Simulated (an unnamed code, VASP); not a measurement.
## Two plane-wave programs on SnO

```
CELL_PARAMETERS angstrom
3.67900 0.00000 0.00000
0.00000 3.67900 0.00000
0.00000 0.00000 5.21400
ATOMIC_POSITIONS crystal
Sn 0.00000 0.50000 0.24575
Sn 0.50000 0.00000 0.75425
O 0.00000 0.00000 0.00000
O 0.50000 0.50000 0.00000
```

Alike in both runs: task single point; functional LDA; k mesh 10 × 10 × 8; occupations gaussian, width 0.15 eV; no spin polarisation.

|  | VASP | unnamed code |
| --- | --- | --- |
| version | VASP 6.6.1 | unnamed code |
| potentials or method | VASP PAW LDA potentials, release 64 (Sn_d, O) | scalar-relativistic, plane waves, PAW |
| plane-wave cutoff (eV) | 520 | 520 |
| valence electrons in the cell | 40 | 40 |

|  | VASP | unnamed code | unnamed code less VASP |
| --- | --- | --- | --- |
| gap on the k mesh at the Fermi level (eV) | none | none | - |
| pressure (GPa) | -4.4 | -4.7 | -0.33 |
| traceless stress, the component that is largest in VASP (GPa) | -7.83 | -7.88 | -0.051 |
| rms of the force components (eV/Å) | 0.717 | 0.760 | +0.0431 |

LDA's correlation is that of Perdew and Zunger in VASP and of Perdew and Wang (1992) in the unnamed code. Atom by atom the forces differ by 0.043 eV/Å (rms over components). A gap of «none» marks a metal or a gap that the smearing closes.

Time and hardware:

- unnamed code: 6.1 s of wall time on 1 thread of an Intel Xeon 6975P-C (Granite Rapids), started by `dft run input.yaml --threads 1 --pin off --max-ram 2048MiB --backend cpu --events-out ev --progress --plain --runs-dir out`.

Each time is that of a single run on a shared host, so it is rough. A run may also have computed things that aren't shown. The unnamed code was a development build. These times show the scale of the cost.
